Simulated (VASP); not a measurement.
# KSbF3 (Pm-3m) in VASP: notebook

Runs on KSbF3. Level: PBE. Tasks: single point, relaxation of cell and atoms.

All numbers are computed with VASP 6.6.1; they aren't measurements. Logs are shortened: lines on timing, memory, paths and dates and some standing lists are left out, and cuts for length are marked.

### Step 1. The cell of the first run

The structure is cubic, space group Pm-3m (No. 221). Conventional cell: a = 4.733 Å, b = 4.733 Å, c = 4.733 Å, α = 90.00°, β = 90.00°, γ = 90.00°. Within 4.4 Å of K (site symmetry m-3m) lie 12 F at 3.35 Å and 8 Sb at 4.10 Å. Within 3.1 Å of Sb (site symmetry m-3m) lie 6 F at 2.37 Å. F (site symmetry 4/mmm) has 2 Sb at 2.37 Å within 3.1 Å.

### Step 2. Single point, PBE

File INCAR:

```
SYSTEM = KSbF3
PREC = Accurate ; ENCUT = 520
EDIFF = 1E-6 ; ISMEAR = 0
SIGMA = 0.1 ; LREAL = .FALSE.
LASPH = .TRUE. ; NELM = 100
ALGO = Normal ; ISIF = 2
LWAVE = .FALSE. ; LCHARG = .TRUE.
GGA = PE ; LELF = .TRUE.
LVHAR = .TRUE. ; NBANDS = 26
```

File KPOINTS:

```
Automatic mesh
0
G
  8 8 8
  0 0 0
```

File POSCAR:

```
KSbF3
1.0
    4.7327966162      0.0000000000      0.0000000000
    0.0000000000      4.7327966162      0.0000000000
    0.0000000000      0.0000000000      4.7327966162
K Sb F
1 1 3
Direct
    0.0000000000      0.0000000000      0.0000000000
    0.5000000000      0.5000000000      0.5000000000
    0.5000000000      0.5000000000      0.0000000000
    0.0000000000      0.5000000000      0.5000000000
    0.5000000000      0.0000000000      0.5000000000
```

Potentials or basis: VASP PAW PBE potentials, release 64 (K_sv, Sb, F).

The run is started by

```sh
> cat potpaw_PBE.64/K_sv/POTCAR potpaw_PBE.64/Sb/POTCAR potpaw_PBE.64/F/POTCAR > POTCAR
> mpirun -np 1 vasp_std > vasp.out
```

OUTCAR:

```text
SYSTEM = KSbF3
   PREC = Accurate
   ENCUT = 520
   EDIFF = 1E-6
   ISMEAR = 0
   LREAL = .FALSE.
   LASPH = .TRUE.
   NELM = 100
   ISIF = 2
   GGA = PE

 ion  position               nearest neighbor table
   1  0.000  0.000  0.000-
   2  0.500  0.500  0.500-   3 2.37   4 2.37   5 2.37   3 2.37   5 2.37   4 2.37
   3  0.500  0.500  0.000-   2 2.37   2 2.37
   4  0.000  0.500  0.500-   2 2.37   2 2.37
   5  0.500  0.000  0.500-   2 2.37   2 2.37

  LATTYP: Found a simple cubic cell.
 ALAT       =     4.7327966162

  Lattice vectors:

 A1 = (   4.7327966162,   0.0000000000,   0.0000000000)
 A2 = (   0.0000000000,   4.7327966162,   0.0000000000)
 A3 = (   0.0000000000,   0.0000000000,   4.7327966162)

Analysis of symmetry for initial positions (statically):
=====================================================================
 Subroutine PRICEL returns:
 Original cell was already a primitive cell.

 Routine SETGRP: Setting up the symmetry group for a
 simple cubic supercell.

 Subroutine GETGRP returns: Found 48 space group operations
 (whereof 48 operations were pure point group operations)
 out of a pool of 48 trial point group operations.

The static configuration has the point symmetry O_h .

Analysis of symmetry for dynamics (positions and initial velocities):
=====================================================================
 Subroutine PRICEL returns:
 Original cell was already a primitive cell.

 Routine SETGRP: Setting up the symmetry group for a
 simple cubic supercell.

 Subroutine GETGRP returns: Found 48 space group operations
 (whereof 48 operations were pure point group operations)
 out of a pool of 48 trial point group operations.

The dynamic configuration has the point symmetry O_h .

 Subroutine INISYM returns: Found 48 space group operations
 (whereof 48 operations are pure point group operations),
 and found     1 'primitive' translations

----------------------------------------------------------------------------------------

                                     Primitive cell

  volume of cell :     106.0116

  direct lattice vectors                    reciprocal lattice vectors
     4.732796616  0.000000000  0.000000000     0.211291564  0.000000000  0.000000000
     0.000000000  4.732796616  0.000000000     0.000000000  0.211291564  0.000000000
     0.000000000  0.000000000  4.732796616     0.000000000  0.000000000  0.211291564

  length of vectors
     4.732796616  4.732796616  4.732796616     0.211291564  0.211291564  0.211291564

  position of ions in fractional coordinates (direct lattice)
     0.000000000  0.000000000  0.000000000
     0.500000000  0.500000000  0.500000000
     0.500000000  0.500000000  0.000000000
     0.000000000  0.500000000  0.500000000
     0.500000000  0.000000000  0.500000000

  ion indices of the primitive-cell ions
   primitive index   ion index
                 1           1
                 2           2
                 3           3
                 4           4
                 5           5

----------------------------------------------------------------------------------------

 KPOINTS: Automatic mesh

Automatic generation of k-mesh.
 Grid dimensions read from file:
 generate k-points for:    8    8    8

 Generating k-lattice:

  Cartesian coordinates                     Fractional coordinates (reciprocal lattice)
     0.026411446  0.000000000  0.000000000     0.125000000  0.000000000  0.000000000
     0.000000000  0.026411446  0.000000000     0.000000000  0.125000000  0.000000000
     0.000000000  0.000000000  0.026411446     0.000000000  0.000000000  0.125000000

  Length of vectors
     0.026411446  0.026411446  0.026411446

  Shift w.r.t. Gamma in fractional coordinates (k-lattice)
     0.000000000  0.000000000  0.000000000

 Subroutine IBZKPT returns following result:
 ===========================================

 Found     35 irreducible k-points:

 Following reciprocal coordinates:
            Coordinates               Weight
  0.000000  0.000000  0.000000      1.000000
  0.125000  0.000000  0.000000      6.000000
  0.250000  0.000000  0.000000      6.000000
  0.375000  0.000000  0.000000      6.000000
  0.500000  0.000000  0.000000      3.000000
  0.125000  0.125000  0.000000     12.000000
[... 16 lines left out ...]
  0.375000  0.375000  0.125000     24.000000
  0.500000  0.375000  0.125000     24.000000
 [... further k-points ...]
   k-points           NKPTS =     35   k-points in BZ     NKDIM =     35   number of bands    NBANDS=     26
   number of dos      NEDOS =    301   number of ions     NIONS =      5
   total plane-waves  NPLWV =  46656
   dimension x,y,z NGX =    36 NGY =   36 NGZ =   36
   dimension x,y,z NGXF=    72 NGYF=   72 NGZF=   72
   ions per type =               1   1   3
   NGX,Y,Z   is equivalent  to a cutoff of  12.65, 12.65, 12.65 a.u.
   NGXF,Y,Z  is equivalent  to a cutoff of  25.29, 25.29, 25.29 a.u.
 SYSTEM =  KSbF3
   PREC   = accura    normal or accurate (medium, high low for compatibility)
   ISTART =      0    job   : 0-new  1-cont  2-samecut
   ICHARG =      2    charge: 1-file 2-atom 10-const
   ISPIN  =      1    spin polarized calculation?
   LNONCOLLINEAR =      F non collinear calculations
   LSORBIT =      F    spin-orbit coupling
   LASPH  =      T    aspherical Exc in radial PAW
   ENCUT  =  520.0 eV  38.22 Ry    6.18 a.u.   8.80  8.80  8.80*2*pi/ulx,y,z
   NELM   =    100;   NELMIN=  2; NELMDL= -5     # of ELM steps
   EDIFF  = 0.1E-05   stopping-criterion for ELM
   LREAL  =      F    real-space projection
   EDIFFG = 0.1E-04   stopping-criterion for IOM
   NSW    =      0    number of steps for IOM
   IBRION =     -1    ionic relax: 0-MD 1-quasi-New 2-CG
   NFREE  =      0    steps in history (QN), initial steepest desc. (CG)
   ISIF   =      2    stress and relaxation
   ISYM   =      2    0-nonsym 1-usesym 2-fastsym
   POTIM  = 0.5000    time-step for ionic-motion
   TEBEG  =    0.0;   TEEND  =   0.0 temperature during run
   PSTRESS=    0.0 pullay stress
   NELECT =      35.0000    total number of electrons
   NUPDOWN=      -1.0000    fix difference up-down
   EMIN   =  10.00;   EMAX   =-10.00  energy-range for DOS
   EFERMI =   0.00;   METHOD = LEGACY
   ISMEAR =     0;   SIGMA  =   0.10  broadening in eV -4-tet -1-fermi 0-gaus
   EFERMI_NEDOS =   21; number of points for ismear=-14 and -15
   IALGO  =     38    algorithm
   IMIX   =      4    mixing-type and parameters
     AMIX     =   0.40;   BMIX     =  1.00
     AMIX_MAG =   1.60;   BMIX_MAG =  1.00
  volume/ion in A,a.u.               =      21.20       143.08
  Fermi-wavevector in a.u.,A,eV,Ry     =   1.131479  2.138184 17.418774  1.280244
  Thomas-Fermi vector in A             =   2.268178
   LORBIT       =      0    0 simple, 1 ext, 2 COOP (PROOUT), +10 PAW based schemes
   GGA     = PE    functional components
   LHFCALC =     F    Hartree Fock is set to
   AEXX    =    0.0000 exact exchange contribution
   IVDW    =     0    specifies the selected vdW correction
   LEPSILON=     F    determine dielectric tensor
   LRPA    =     F    only Hartree local field effects (RPA)
 non-spin polarized calculation
 Gauss-broadening in eV      SIGMA  =   0.10
  energy-cutoff  :      520.00
  volume of cell :      106.01
 maximum number of plane-waves:      2897
 NGX is ok and might be reduce to    36

 number of electron      34.9999967 magnetization

 Free energy of the ion-electron system (eV)
  ---------------------------------------------------
  ext. energy  EPLUGINS =         0.00000000
  ---------------------------------------------------
  free energy    TOTEN  =       -20.60127373 eV

  energy without entropy =      -20.59122614  energy(sigma->0) =      -20.59624993

 E-fermi :   3.5188     XC(G=0):  -8.1308

 val. band max:        3.5164004224   @ k =   0.3750   0.3750   0.2500
 cond. band min:       3.5381124379   @ k =   0.5000   0.3750   0.2500
 fundamental gap:      0.0217120155
 Fermi energy:         3.5188422792

 k-point     1 :       0.0000    0.0000    0.0000
  band No.  band energies     occupation
      1     -28.6407      2.00000
      2     -21.4981      2.00000
      3     -21.1803      2.00000
      4     -21.1803      2.00000
      5     -12.0966      2.00000
      6     -12.0966      2.00000
[... 18 lines left out ...]
     25       8.7372      0.00000
     26       8.7372      0.00000

 k-point     2 :       0.1250    0.0000    0.0000
  band No.  band energies     occupation
      1     -28.6405      2.00000
      2     -21.4879      2.00000
      3     -21.1915      2.00000
      4     -21.1800      2.00000
      5     -12.0988      2.00000
      6     -12.0957      2.00000
[... 18 lines left out ...]
     25       8.8480      0.00000
     26       8.8480      0.00000

 k-point     3 :       0.2500    0.0000    0.0000
  band No.  band energies     occupation
      1     -28.6399      2.00000
      2     -21.4598      2.00000
      3     -21.2232      2.00000
      4     -21.1796      2.00000
      5     -12.1040      2.00000
      6     -12.0936      2.00000
[... 18 lines left out ...]
     25       9.1357      0.00000
     26       9.1357      0.00000

 k-point     4 :       0.3750    0.0000    0.0000
  band No.  band energies     occupation
      1     -28.6394      2.00000
      2     -21.4215      2.00000
      3     -21.2656      2.00000
      4     -21.1792      2.00000
      5     -12.1092      2.00000
      6     -12.0916      2.00000
[... 18 lines left out ...]
     25       9.5132      0.00000
     26       9.5132      0.00000

 k-point     5 :       0.5000    0.0000    0.0000
  band No.  band energies     occupation
      1     -28.6392      2.00000
      2     -21.3975      2.00000
      3     -21.2915      2.00000
      4     -21.1793      2.00000
      5     -12.1114      2.00000
      6     -12.0907      2.00000
[... 18 lines left out ...]
     25       9.7868      0.00000
     26       9.7877      0.00000

 k-point     6 :       0.1250    0.1250    0.0000
  band No.  band energies     occupation
      1     -28.6402      2.00000
      2     -21.4783      2.00000
      3     -21.1969      2.00000
      4     -21.1858      2.00000
      5     -12.0994      2.00000
      6     -12.0968      2.00000
[... 427 lines left out ...]
 k-point    21 :       0.3750    0.2500    0.1250
  band No.  band energies     occupation
      1     -28.6386      2.00000
      2     -21.3841      2.00000
      3     -21.2675      2.00000
      4     -21.2173      2.00000
      5     -12.1120      2.00000
      6     -12.1037      2.00000
[... 18 lines left out ...]
     25       9.0586      0.00000
     26       9.4477      0.00000

 k-point    22 :       0.5000    0.2500    0.1250
  band No.  band energies     occupation
      1     -28.6384      2.00000
      2     -21.3607      2.00000
      3     -21.2914      2.00000
      4     -21.2179      2.00000
      5     -12.1147      2.00000
      6     -12.1040      2.00000
[... 18 lines left out ...]
     25       9.0602      0.00000
     26       9.6029      0.00000

 k-point    23 :       0.3750    0.3750    0.1250
  band No.  band energies     occupation
      1     -28.6381      2.00000
      2     -21.3527      2.00000
      3     -21.2752      2.00000
      4     -21.2423      2.00000
      5     -12.1141      2.00000
      6     -12.1116      2.00000
[... 18 lines left out ...]
     25       9.0573      0.00000
     26       9.2655      0.00000

 k-point    24 :       0.5000    0.3750    0.1250
  band No.  band energies     occupation
      1     -28.6379      2.00000
      2     -21.3285      2.00000
      3     -21.2913      2.00000
      4     -21.2509      2.00000
      5     -12.1165      2.00000
      6     -12.1134      2.00000
[... 18 lines left out ...]
     25       9.0032      0.00000
     26       9.5369      0.00000

 [... further k-points ...]
[... 5 lines left out ...]
  --------------------------------------------------------------------------------------
  -------------------------------------------------------------------------------------
  Total       -0.3766138     -0.3766138     -0.3766138      0.0000000      0.0000000     -0.0000000
  in kB       -5.6918479     -5.6918479     -5.6918479      0.0000000      0.0000000     -0.0000000
  external PRESSURE =      -5.6918479 kB  Pullay stress =       0.0000000 kB

 VOLUME and BASIS-vectors are now :
 -----------------------------------------------------------------------------
  energy-cutoff  :      520.00
  volume of cell :      106.01
      direct lattice vectors                 reciprocal lattice vectors
     4.732796616  0.000000000  0.000000000     0.211291564  0.000000000  0.000000000
     0.000000000  4.732796616  0.000000000     0.000000000  0.211291564  0.000000000
     0.000000000  0.000000000  4.732796616     0.000000000  0.000000000  0.211291564

 POSITION                                       TOTAL-FORCE (eV/Angst)
 -----------------------------------------------------------------------------------
      0.00000      0.00000      0.00000         0.000000      0.000000      0.000000
      2.36640      2.36640      2.36640         0.000000      0.000000      0.000000
      2.36640      2.36640      0.00000         0.000000      0.000000      0.000000
      0.00000      2.36640      2.36640         0.000000      0.000000      0.000000
      2.36640      0.00000      2.36640         0.000000      0.000000      0.000000
 -----------------------------------------------------------------------------------
    total drift:                                0.000000      0.000000      0.000000

  FREE ENERGIE OF THE ION-ELECTRON SYSTEM (eV)
  ---------------------------------------------------
  free  energy   TOTEN  =       -20.6012737305 eV

  energy  without entropy=      -20.5912261365  energy(sigma->0) =      -20.59624993
```

It took 83 s on 1 thread of AMD EPYC 7R43 (Zen 3), shared host; peak memory 0.22 GiB.

Results:

```yaml
Free_energy: -20.6013 eV
Pressure: -0.6 GPa
Band_gap_on_the_k_mesh: zero (an odd number of electrons rules out a gap without spin polarisation)
```

Caveat: spin-orbit coupling is left out, which moves the levels of the heavy elements; an odd number of electrons without spin polarisation forces a metal; a magnetic or distorted state may lie lower.

(Continued in part 2 of 2.)

The gap in the log of VASP goes by the Fermi energy; the results here count the filled bands.